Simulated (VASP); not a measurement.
Write the native input for VASP 6.6.1 that does the following.

- Task: single point
- Functional: PBE
- Potentials or basis: VASP PAW PBE potentials, release 64 (Ce, O)
- Cutoff: 520 eV
- k mesh: 10 × 10 × 10
- Occupations: gaussian, width 0.02 eV
- Spin: no spin polarisation
- Dipole correction: no
- Further INCAR settings: ALGO = Normal; EDIFF = 1e-06; NBANDS = 19

The structure of CeO2 lies in POSCAR:

```
CeO2
1.0
    0.0000000000      2.7320655990      2.7320655990
    2.7320655990      0.0000000000      2.7320655990
    2.7320655990      2.7320655990      0.0000000000
Ce O
1 2
Direct
    0.0000000000      0.0000000000      0.0000000000
    0.2500000000      0.2500000000      0.2500000000
    0.7500000000      0.7500000000      0.7500000000
```

These files were run (other wordings do the same):

INCAR

```
PREC = Accurate ; ENCUT = 520
EDIFF = 1E-6 ; ISMEAR = 0
SIGMA = 0.02 ; LREAL = False
LASPH = True ; NELM = 80
ALGO = Normal ; ISIF = 2
LWAVE = False ; LCHARG = True
GGA = PE ; LELF = True
LVHAR = True ; NBANDS = 19
```

KPOINTS

```
regular mesh
0
Gamma
  10 10 10
```

Potentials or basis: VASP PAW PBE potentials, release 64 (Ce, O).

The run is started by

```sh
$ cat potpaw_PBE.64/Ce/POTCAR potpaw_PBE.64/O/POTCAR > POTCAR
$ mpirun -np 1 vasp_std > vasp.out
```

It gave:

| Quantity | Value |
| --- | --- |
| Pressure | 0.0 GPa |
| Band gap on the k mesh | 1.89 eV (least direct gap 1.95 eV) |

Caveat: spin-orbit coupling is left out, which moves the levels of the heavy elements.

Run time: 45 s on 1 thread of Intel(R) Xeon(R) Platinum 8488C (Sapphire Rapids) (shared host), peak memory 0.2 GiB.
